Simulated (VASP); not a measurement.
# Al in VASP: single point with LDA

Aim: the single point of Al with LDA.

Everything below comes from runs of VASP 6.6.1. Logs are shortened: lines on timing, memory, paths and dates and some standing lists are left out, and cuts for length are marked.

## (1) The cell of the first run

The cell holds a slab with vacuum, 4 atoms: a = 2.950 Å, b = 2.950 Å, c = 28.503 Å, α = 90.00°, β = 90.00°, γ = 120.00°.

## (2) Single point, LDA

INCAR reads:

```
PREC     = Accurate       # precision mode
ENCUT    = 400            # plane-wave cutoff, eV
EDIFF    = 1E-6           # SCF threshold, eV
ISMEAR   = 1              # smearing method
SIGMA    = 0.1            # smearing width, eV
LREAL    = F              # projectors in reciprocal space
LASPH    = T              # aspherical terms in the spheres
NELM     = 120            # most SCF steps
ALGO     = Normal         # electronic algorithm
ISIF     = 2              # what is computed and relaxed
LWAVE    = F              # write WAVECAR
LCHARG   = F              # write CHGCAR
LDIPOL   = T            
IDIPOL   = 3            
DIPOL    = 0.5 0.5 0.663
NBANDS   = 14             # bands
GGA_COMPAT= F            
NELMDL   = -8
```

KPOINTS reads:

```
Automatic mesh
0
Gamma
  15 15 1
```

POSCAR reads:

```
Al
1.0
    2.9498908939      0.0000000286      0.0000000000
   -1.4749454717      2.5546804382      0.0000000000
    0.0000000000      0.0000000000     28.5033807078
Al
4
Direct
    0.0000000000      0.0000000000      0.5487040335
    0.6666666667      0.3333333333      0.6247601970
    0.3333333333      0.6666666667      0.7004469280
    0.0000000000      0.0000000000      0.7775500076
```

Potentials or basis: VASP PAW LDA potentials, release 64 (Al).

On the command line:

```
> cat potpaw_LDA.64/Al/POTCAR > POTCAR
> mpirun -np 1 vasp_std > vasp.out
```

OUTCAR:

```text
PREC = Accurate
   ENCUT = 400
   EDIFF = 1E-6
   ISMEAR = 1
   LREAL = F
   LASPH = T
   NELM = 120
   ISIF = 2
   NELMDL = -8

 ion  position               nearest neighbor table
   1  0.000  0.000  0.549-   2 2.76   2 2.76   2 2.76
   2  0.667  0.333  0.625-   3 2.75   3 2.75   3 2.75   1 2.76   1 2.76   1 2.76
   3  0.333  0.667  0.700-   2 2.75   2 2.75   2 2.75   4 2.78   4 2.78   4 2.78
   4  0.000  0.000  0.778-   3 2.78   3 2.78   3 2.78

  LATTYP: Found a hexagonal cell.
 ALAT       =     2.9498908939
 C/A-ratio  =     9.6625203213

  Lattice vectors:

 A1 = (   2.9498908939,   0.0000000286,   0.0000000000)
 A2 = (  -1.4749454717,   2.5546804382,   0.0000000000)
 A3 = (   0.0000000000,   0.0000000000,  28.5033807078)

Analysis of symmetry for initial positions (statically):
=====================================================================
 Subroutine PRICEL returns:
 Original cell was already a primitive cell.

 Routine SETGRP: Setting up the symmetry group for a
 hexagonal supercell.

 Subroutine GETGRP returns: Found  6 space group operations
 (whereof  6 operations were pure point group operations)
 out of a pool of 24 trial point group operations.

The static configuration has the point symmetry C_3v.

Analysis of symmetry for dynamics (positions and initial velocities):
=====================================================================
 Subroutine PRICEL returns:
 Original cell was already a primitive cell.

 Routine SETGRP: Setting up the symmetry group for a
 hexagonal supercell.

 Subroutine GETGRP returns: Found  6 space group operations
 (whereof  6 operations were pure point group operations)
 out of a pool of 24 trial point group operations.

The dynamic configuration has the point symmetry C_3v.

 Subroutine INISYM returns: Found  6 space group operations
 (whereof  6 operations are pure point group operations),
 and found     1 'primitive' translations

----------------------------------------------------------------------------------------

                                     Primitive cell

  volume of cell :     214.8023

  direct lattice vectors                    reciprocal lattice vectors
     2.949890894  0.000000029  0.000000000     0.338995587  0.195719198  0.000000000
    -1.474945472  2.554680438  0.000000000    -0.000000004  0.391438389  0.000000000
     0.000000000  0.000000000 28.503380708     0.000000000  0.000000000  0.035083558

  length of vectors
     2.949890894  2.949890894 28.503380708     0.391438389  0.391438389  0.035083558

  position of ions in fractional coordinates (direct lattice)
     0.000000000  0.000000000  0.548704034
     0.666666667  0.333333333  0.624760197
     0.333333333  0.666666667  0.700446928
     0.000000000  0.000000000  0.777550008

  ion indices of the primitive-cell ions
   primitive index   ion index
                 1           1
                 2           2
                 3           3
                 4           4

----------------------------------------------------------------------------------------

 KPOINTS: Automatic mesh

Automatic generation of k-mesh.
 Grid dimensions read from file:
 generate k-points for:   15   15    1

 Generating k-lattice:

  Cartesian coordinates                     Fractional coordinates (reciprocal lattice)
     0.022599706  0.013047947  0.000000000     0.066666667  0.000000000  0.000000000
    -0.000000000  0.026095893  0.000000000    -0.000000000  0.066666667  0.000000000
     0.000000000  0.000000000  0.035083558     0.000000000  0.000000000  1.000000000

  Length of vectors
     0.026095893  0.026095893  0.035083558

  Shift w.r.t. Gamma in fractional coordinates (k-lattice)
     0.000000000  0.000000000  0.000000000

 Subroutine IBZKPT returns following result:
 ===========================================

 Found     27 irreducible k-points:

 Following reciprocal coordinates:
            Coordinates               Weight
  0.000000  0.000000  0.000000      1.000000
  0.066667 -0.000000  0.000000      6.000000
  0.133333  0.000000  0.000000      6.000000
  0.200000  0.000000  0.000000      6.000000
  0.266667  0.000000  0.000000      6.000000
  0.333333 -0.000000  0.000000      6.000000
[... 16 lines left out ...]
  0.333333  0.200000  0.000000     12.000000
  0.400000  0.200000  0.000000      6.000000
 [... further k-points ...]
   k-points           NKPTS =     27   k-points in BZ     NKDIM =     27   number of bands    NBANDS=     14
   number of dos      NEDOS =    301   number of ions     NIONS =      4
   total plane-waves  NPLWV =  76800
   dimension x,y,z NGX =    20 NGY =   20 NGZ =  192
   dimension x,y,z NGXF=    40 NGYF=   40 NGZF=  384
   ions per type =               4
   NGX,Y,Z   is equivalent  to a cutoff of  11.27, 11.27, 11.20 a.u.
   NGXF,Y,Z  is equivalent  to a cutoff of  22.54, 22.54, 22.40 a.u.
 SYSTEM =  unknown system
   PREC   = accura    normal or accurate (medium, high low for compatibility)
   ISTART =      0    job   : 0-new  1-cont  2-samecut
   ICHARG =      2    charge: 1-file 2-atom 10-const
   ISPIN  =      1    spin polarized calculation?
   LNONCOLLINEAR =      F non collinear calculations
   LSORBIT =      F    spin-orbit coupling
   LASPH  =      T    aspherical Exc in radial PAW
   ENCUT  =  400.0 eV  29.40 Ry    5.42 a.u.   4.81  4.81 46.48*2*pi/ulx,y,z
   NELM   =    120;   NELMIN=  2; NELMDL= -8     # of ELM steps
   EDIFF  = 0.1E-05   stopping-criterion for ELM
   LREAL  =      F    real-space projection
[... 7 lines left out ...]
   TEBEG  =    0.0;   TEEND  =   0.0 temperature during run
   PSTRESS=    0.0 pullay stress
   NELECT =      12.0000    total number of electrons
   NUPDOWN=      -1.0000    fix difference up-down
   EMIN   =  10.00;   EMAX   =-10.00  energy-range for DOS
   EFERMI =   0.00;   METHOD = LEGACY
   ISMEAR =     1;   SIGMA  =   0.10  broadening in eV -4-tet -1-fermi 0-gaus
   EFERMI_NEDOS =   21; number of points for ismear=-14 and -15
   IALGO  =     38    algorithm
   IMIX   =      4    mixing-type and parameters
     AMIX     =   0.40;   BMIX     =  1.00
     AMIX_MAG =   1.60;   BMIX_MAG =  1.00
  volume/ion in A,a.u.               =      53.70       362.39
  Fermi-wavevector in a.u.,A,eV,Ry     =   0.625829  1.182645  5.328882  0.391662
  Thomas-Fermi vector in A             =   1.686870
   LORBIT       =      0    0 simple, 1 ext, 2 COOP (PROOUT), +10 PAW based schemes
   GGA     = CA    functional components
   LHFCALC =     F    Hartree Fock is set to
   AEXX    =    0.0000 exact exchange contribution
   IVDW    =     0    specifies the selected vdW correction
   LEPSILON=     F    determine dielectric tensor
   LRPA    =     F    only Hartree local field effects (RPA)
 non-spin polarized calculation
 Methfessel and Paxton  Order N= 1 SIGMA  =   0.10
  energy-cutoff  :      400.00
  volume of cell :      214.80
 maximum number of plane-waves:      3935
 NGX is ok and might be reduce to    20

 dipolmoment           0.000000      0.000000      0.001089 electrons x Angstroem

 number of electron      12.0000000 magnetization

 dipolmoment           0.000000      0.000000     -0.000599 electrons x Angstroem

 Free energy of the ion-electron system (eV)
  ---------------------------------------------------
  ext. energy  EPLUGINS =         0.00000000
  ---------------------------------------------------
  free energy    TOTEN  =       -15.68264043 eV

  energy without entropy =      -15.68230783  energy(sigma->0) =      -15.68252956

 E-fermi :  -0.5236     XC(G=0):  -3.8636

 val. band max:       -0.5439911214   @ k =   0.4000   0.1333   0.0000
 cond. band min:      -0.5128215305   @ k =   0.3333   0.2000   0.0000
 fundamental gap:      0.0311695909
 Fermi energy:        -0.5236162986

 k-point     1 :       0.0000    0.0000    0.0000
  band No.  band energies     occupation
      1     -11.2308      2.00000
      2     -10.0010      2.00000
      3      -8.1577      2.00000
      4      -5.5851      2.00000
      5      -3.2567      2.00000
      6      -0.0728     -0.00000
      7       2.2798      0.00000
      8       3.4752      0.00000
      9       3.7235      0.00000
     10       4.5117      0.00000
     11       4.5164      0.00000
     12       5.9793      0.00000
     13       6.0501      0.00000
     14       7.9888      0.00000

 k-point     2 :       0.0667   -0.0000    0.0000
  band No.  band energies     occupation
      1     -11.1306      2.00000
      2      -9.9015      2.00000
      3      -8.0591      2.00000
      4      -5.4865      2.00000
      5      -3.1634      2.00000
      6       0.0202     -0.00000
      7       2.3732      0.00000
      8       3.5732      0.00000
      9       3.8248      0.00000
     10       4.6066      0.00000
     11       4.6148      0.00000
     12       6.0644      0.00000
     13       6.1358      0.00000
     14       7.2215      0.00000
[... 343 lines left out ...]
      1      -6.4023      2.00000
      2      -5.2112      2.00000
      3      -3.5501      2.00000
      4      -3.4473      2.00000
      5      -2.3258      2.00000
      6      -0.9874      2.00000
      7      -0.6263      2.05534
      8      -0.5128      0.81847
      9       0.5962     -0.00000
     10       1.3931     -0.00000
     11       2.0403      0.00000
     12       2.4759      0.00000
     13       4.2016      0.00000
     14       4.5627      0.00000

 k-point    24 :       0.4000    0.2000    0.0000
  band No.  band energies     occupation
      1      -5.0601      2.00000
      2      -5.0496      2.00000
      3      -3.9352      2.00000
      4      -3.8415      2.00000
      5      -2.2963      2.00000
      6      -1.7984      2.00000
      7      -0.8522      2.00003
      8       0.0126     -0.00000
      9       0.7929     -0.00000
     10       0.8011     -0.00000
     11       2.1633      0.00000
     12       2.5736      0.00000
     13       3.0275      0.00000
     14       4.6908      0.00000

 [... further k-points ...]

------------------------ aborting loop because EDIFF is reached ----------------------------------------

 vacuum level on the upper side and lower side of the slab       (xc-potential included)        -0.153        -0.138

  FORCE on cell =-STRESS in cart. coord.  units (eV):
  Direction    XX          YY          ZZ          XY          YZ          ZX
  --------------------------------------------------------------------------------------
  -------------------------------------------------------------------------------------
  Total       -3.0653671     -3.0653671      1.0335350     -0.0000000      0.0000000      0.0000000
  in kB      -22.8641026    -22.8641026      7.7089790     -0.0000000      0.0000000      0.0000000
  external PRESSURE =     -12.6730754 kB  Pullay stress =       0.0000000 kB

 VOLUME and BASIS-vectors are now :
 -----------------------------------------------------------------------------
  energy-cutoff  :      400.00
  volume of cell :      214.80
      direct lattice vectors                 reciprocal lattice vectors
     2.949890894  0.000000029  0.000000000     0.338995587  0.195719198  0.000000000
    -1.474945472  2.554680438  0.000000000    -0.000000004  0.391438389  0.000000000
     0.000000000  0.000000000 28.503380708     0.000000000  0.000000000  0.035083558

 POSITION                                       TOTAL-FORCE (eV/Angst)
 -----------------------------------------------------------------------------------
      0.00000      0.00000     15.63992        -0.000000      0.000000     -0.209527
      1.47495      0.85156     17.80778        -0.000000      0.000000      0.042337
     -0.00000      1.70312     19.96511         0.000000     -0.000000      0.064646
      0.00000      0.00000     22.16280         0.000000     -0.000000      0.102545
 -----------------------------------------------------------------------------------
    total drift:                                0.000000     -0.000000     -0.000029

  FREE ENERGIE OF THE ION-ELECTRON SYSTEM (eV)
  ---------------------------------------------------
  free  energy   TOTEN  =       -15.6826404287 eV

  energy  without entropy=      -15.6823078310  energy(sigma->0) =      -15.68252956

 vacuum level on the upper side and lower side of the slab         3.567         3.582
```

Wall time 67 s (1 thread of Intel Xeon 8481C, shared host); peak memory 0.22 GiB.

Results:

```yaml
Free_energy: -15.6826 eV
Largest_force: 0.210 eV/Å
Band_gap_on_the_k_mesh: zero (bands 6 and 7 overlap by 2.20 eV)
```

Forces in eV/Å, atoms in the order of the input:
```
Al   0.000  0.000 -0.210
Al   0.000  0.000  0.042
Al   0.000  0.000  0.065
Al   0.000  0.000  0.103
```

Levels at points of the mesh, in eV from the Fermi level:
| k point | band 4 | band 5 | band 6 | band 7 | band 8 | band 9 |
| --- | --- | --- | --- | --- | --- | --- |
| (0.00, 0.00, 0.00) | -5.06 | -2.73 | 0.45 | 2.80 | 4.00 | 4.25 |

The gap in the log of VASP goes by the Fermi energy; the results here count the filled bands.